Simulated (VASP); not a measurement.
Crystal: Ga2BSb3.

```
CELL_PARAMETERS angstrom
5.83068 0.00000 0.00000
-2.91534 5.04951 0.00000
0.00000 0.00000 4.80487
ATOMIC_POSITIONS crystal
Ga 0.33333 0.66667 0.85176
Ga 0.66667 0.33333 0.14824
B 0.00000 0.00000 0.50000
Sb 0.50000 0.00000 0.50000
Sb 0.00000 0.50000 0.50000
Sb 0.50000 0.50000 0.50000
```

The cell was generated, and may not be a known phase.

```yaml
Program: VASP 6.6.1
Task: relaxation of cell and atoms
Functional: PBE
Potentials_or_basis: VASP PAW PBE potentials, release 64 (Ga_d, B, Sb_d_GW)
Cutoff: 560 eV
k_mesh: 3 × 3 × 4
Occupations: gaussian, width 0.1 eV
Spin: no spin polarisation
```

At the start: pressure 23.0 GPa; volume 23.58 Å³/atom.

Problem. Where does the relaxation end?

Solution. Over 13 steps the energy falls by 783.3 meV/atom and the volume is 29.98 Å³/atom (+27.1 %); space group P-3m1 (No. 164, to 0.1 Å) before and after.

The path:
| step | energy change (eV) | largest force (eV/Å) | pressure (GPa) | volume (Å³) |
| --- | --- | --- | --- | --- |
| 1 | 0.0000 | 7.0152 | 23.05 | 141.47 |
| 2 | -3.7955 | 0.0394 | -4.02 | 222.67 |
| 3 | -4.1751 | 0.7667 | -0.76 | 193.14 |
| 4 | -4.1777 | 0.6827 | -1.06 | 195.13 |
| 5 | -4.2964 | 0.6289 | -0.90 | 190.50 |
| 6 | -4.5916 | 0.4399 | 0.49 | 176.64 |
| 7 | -3.3347 | 0.1133 | 12.52 | 149.33 |
| 8 | -4.6188 | 0.3981 | 0.93 | 174.16 |
| 9 | -4.6238 | 0.3660 | 1.51 | 171.69 |
| 10 | -4.6947 | 0.0530 | 0.55 | 177.44 |
| 11 | -4.6957 | 0.0213 | 0.39 | 178.22 |
| 12 | -4.6986 | 0.0361 | -0.23 | 180.79 |
| 13 | -4.6999 | 0.0303 | -0.01 | 179.85 |

Final structure:
```
Ga B Sb
1.0
     5.92767    0.00000    0.00000
    -2.96384    5.13351    0.00000
     0.00000    0.00000    5.91043
Ga B Sb
2 1 3
Direct
  0.33333 0.66667 0.95089
  0.66667 0.33333 0.04911
  0.00000 0.00000 0.50000
  0.50000 0.00000 0.50000
  0.00000 0.50000 0.50000
  0.50000 0.50000 0.50000
```

Caveat: the k points lie up to 0.41 Å⁻¹ apart in the final cell, too coarse for converged energies and pressures of a metal; the volume moved by over 15 % at a fixed basis, so the end points are rough.

Time and hardware: the PBE cell relaxation behind this (6 atoms in its input) took 19 min of wall time on one MPI rank of Intel Xeon Platinum 8259CL (Skylake/Cascade Lake). Launch command: `mpirun -np 1 vasp_std > vasp.out`. The host was shared with other jobs, which can slow a run.
